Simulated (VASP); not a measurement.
# C (Fmmm) in VASP: notebook, part 2 of 2

VASP 6.6.1.

### Step 3. Single point, PBE+D3(BJ) (atoms shifted along a free coordinate)

Input file INCAR:

```
SYSTEM = C
PREC = Accurate
ENCUT = 520
EDIFF = 1E-6
ISMEAR = 0
SIGMA = 0.03
LREAL = .FALSE.
LASPH = .TRUE.
NELM = 100
ALGO = Normal
ISIF = 2
LWAVE = .FALSE.
LCHARG = .FALSE.
GGA = PE
IVDW = 12
NBANDS = 11
```

Input file KPOINTS:

```
regular mesh
0
G
  16 16 16
  0 0 0
```

Input file POSCAR:

```
C
1.0
    0.0000000000      2.1621849493      3.4425960629
    1.2490042705      0.0000000000      3.4425960629
    1.2490042705      2.1621849493      0.0000000000
C
2
Direct
    0.1579107009      0.8420892991      0.1579107009
    0.8420892991      0.1579107009      0.8420892991
```

Potentials or basis: VASP PAW PBE potentials, release 64 (C).

Run with:

```console
$ cat potpaw_PBE.64/C/POTCAR > POTCAR
$ mpirun -np 1 vasp_std > vasp.out
```

OUTCAR:

```text
SYSTEM = C
   PREC = Accurate
   ENCUT = 520
   EDIFF = 1E-6
   ISMEAR = 0
   LREAL = .FALSE.
   LASPH = .TRUE.
   NELM = 100
   ISIF = 2
   GGA = PE
   IVDW = 12
 IVDW          = 12

 ion  position               nearest neighbor table
   1  0.158  0.842  0.158-   2 1.37   2 1.48   2 1.48
   2  0.842  0.158  0.842-   1 1.37   1 1.48   1 1.48

  LATTYP: Found a face centered orthorhombic cell.
 ALAT       =     2.4980085410
 B/A-ratio  =     1.7311269468
 C/A-ratio  =     2.7562724518
[... 525 lines left out ...]

------------------------ aborting loop because EDIFF is reached ----------------------------------------

 Edisp (eV)   -0.30095

 E8    (eV) :    -0.0850

  FORCE on cell =-STRESS in cart. coord.  units (eV):
  Direction    XX          YY          ZZ          XY          YZ          ZX
  --------------------------------------------------------------------------------------
  -------------------------------------------------------------------------------------
  Total      -2.02637    -0.57483    -0.04913     0.00000     0.00000     0.00000
  in kB    -174.60491   -49.53119    -4.23341     0.00000     0.00000     0.00000
  external pressure =      -76.12 kB  Pullay stress =        0.00 kB

 VOLUME and BASIS-vectors are now :
 -----------------------------------------------------------------------------
  energy-cutoff  :      520.00
  volume of cell :       18.59
      direct lattice vectors                 reciprocal lattice vectors
     0.000000000  2.162184949  3.442596063    -0.400318887  0.231247563  0.145239230
     1.249004270  0.000000000  3.442596063     0.400318887 -0.231247563  0.145239230
     1.249004270  2.162184949  0.000000000     0.400318887  0.231247563 -0.145239230

 POSITION                                       TOTAL-FORCE (eV/Angst)
 -----------------------------------------------------------------------------------
      1.24900      0.68286      3.44260         0.000000      4.014140      0.000000
      1.24900      3.64151      3.44260         0.000000     -4.014140      0.000000
 -----------------------------------------------------------------------------------
    total drift:                                0.000000      0.000000     -0.000000

  FREE ENERGIE OF THE ION-ELECTRON SYSTEM (eV)
  ---------------------------------------------------
  free  energy   TOTEN  =       -18.5622972058 eV

  energy  without entropy=      -18.5622740629  energy(sigma->0) =      -18.56228563
```

stdout:

```text
POSCAR found type information on POSCAR C
 POSCAR found :  1 types and       2 ions
 scaLAPACK will be used
 LDA part: xc-table for (Slater+PW92), standard interpolation
 POSCAR, INCAR and KPOINTS ok, starting setup
 FFT: planning ... GRIDC
 FFT: planning ... GRID_SOFT
 FFT: planning ... GRID
 WAVECAR not read
 entering main loop
```

Wall time 70 s (1 thread of Intel Xeon 6975P-C (Granite Rapids), shared host); peak memory 0.23 GiB.

Results:

```
Free energy                : -18.5623 eV
Pressure                   : -7.6 GPa
Largest force              : 4.014 eV/Å
Band gap on the k mesh     : zero (bands 4 and 5 overlap by 0.16 eV)
Dispersion energy per atom : -0.150 eV
```

Forces in eV/Å, atoms in the order of the input:
```
C    0.000  4.014  0.000
C    0.000 -4.014  0.000
```

Levels at points of the mesh, in eV from the Fermi level:
```tsv
k point	band 1	band 2	band 3	band 4	band 5	band 6	band 7	band 8	band 9
(0.00, 0.00, 0.00)	-19.43	-6.54	-4.18	-1.99	4.13	6.59	9.33	10.89	11.71
(0.50, 0.00, 0.00)	-14.44	-12.75	-6.56	-2.67	1.97	6.59	12.08	13.33	18.04
(0.50, 0.50, 0.00)	-19.18	-8.28	-4.17	-2.03	6.52	9.26	9.96	10.98	11.75
(0.50, 0.00, 0.50)	-13.99	-13.82	-5.92	-1.13	1.36	7.32	10.89	11.06	18.13
(0.00, 0.50, 0.50)	-13.80	-13.68	-5.96	-2.46	0.12	6.99	13.49	16.91	18.28
```

Caveat: the cell differs from its parent crystal (atoms shifted along a free coordinate); the stress differs along the axes, from -17 to -0 GPa; forces of over 1 eV/Å act on the atoms, so gaps and moduli don't describe the material at rest.

### Step 4. Single point, PBE+D3(BJ) (atoms shifted along a free coordinate)

Input file INCAR:

```
  ALGO = Normal
  EDIFF = 1E-6
  ENCUT = 520
  GGA = PE
  ISIF = 2
  ISMEAR = 0
  IVDW = 12
  LASPH = T
  LCHARG = F
  LREAL = F
  LWAVE = F
  NBANDS = 11
  NELM = 100
  PREC = Accurate
  SIGMA = 0.03
```

Input file KPOINTS:

```
k-points
0
Gamma
  16 16 16
```

Input file POSCAR:

```
C
1.0
    0.0000000000      2.1198076564      3.3751236194
    1.2245246718      0.0000000000      3.3751236194
    1.2245246718      2.1198076564      0.0000000000
C
2
Direct
    0.1930543001      0.8069456999      0.1930543001
    0.8069456999      0.1930543001      0.8069456999
```

Run with:

```console
$ cat potpaw_PBE.64/C/POTCAR > POTCAR
$ mpirun -np 1 vasp_std > vasp.out
```

Wall time 55 s (1 thread of Intel Xeon 6975P-C (Granite Rapids), shared host); peak memory 0.22 GiB.

Results (log left out):

```yaml
Free_energy: -17.5935 eV
Pressure: 23.8 GPa
Largest_force: 8.397 eV/Å
Band_gap_on_the_k_mesh: zero (bands 4 and 5 overlap by 0.93 eV)
Dispersion_energy_per_atom: -0.157 eV
```

Forces on the atoms (eV/Å):
```
C    0.000 -8.397  0.000
C    0.000  8.397  0.000
```

Stress tensor (GPa, compression positive):
```
59.66  0.00  0.00
 0.00 11.84  0.00
 0.00  0.00 -0.16
```

Levels at points of the mesh, in eV from the Fermi level:
```csv
k point,band 1,band 2,band 3,band 4,band 5,band 6,band 7,band 8,band 9
"(0.00, 0.00, 0.00)",-20.19,-7.19,-6.51,0.44,3.91,3.92,11.56,12.75,12.92
"(0.50, 0.00, 0.00)",-14.67,-14.54,-5.47,-2.12,0.20,5.78,12.50,12.98,19.52
"(0.50, 0.50, 0.00)",-19.91,-9.04,-6.54,0.50,3.97,9.85,11.81,12.58,12.61
"(0.50, 0.00, 0.50)",-15.41,-12.27,-8.57,-3.48,4.99,6.98,10.73,11.78,16.04
"(0.00, 0.50, 0.50)",-15.20,-12.08,-8.61,-4.68,2.99,6.61,12.83,16.63,16.86
```

Caveat: the cell differs from its parent crystal (atoms shifted along a free coordinate); the stress differs along the axes, from -0 to 60 GPa; forces of over 1 eV/Å act on the atoms, so gaps and moduli don't describe the material at rest.

### Step 5. Overview

| cell | gap on the mesh (eV) | pressure (GPa) | largest force (eV/Å) |
| --- | --- | --- | --- |
| a = 4.065, b = 3.662, c = 2.497 Å, angles 80.2, 62.6, 37.2°, 2 atoms, atomic positions A | none | -8.0 | 3.37 |
| a = 4.065, b = 3.662, c = 2.497 Å, angles 80.2, 62.6, 37.2°, 2 atoms, atomic positions B | none | -7.6 | 4.01 |
| a = 3.986, b = 3.590, c = 2.448 Å, angles 80.2, 62.6, 37.2°, 2 atoms, atomic positions C | none | 23.8 | 8.40 |

Alike in all rows: task single point; level PBE+D3(BJ); potentials or basis VASP PAW PBE potentials, release 64 (C); no spin polarisation; k mesh 16 × 16 × 16; cutoff (eV) 520; smearing gaussian 0.03 eV.

Caveats: forces of over 1 eV/Å act on the atoms, so gaps and moduli don't describe the material at rest; the stress differs along the axes, from -17 to -0 GPa (at least some runs); the stress differs along the axes, from -0 to 60 GPa (at least some runs).

Absolute energies hang on the potentials; compare differences alone.
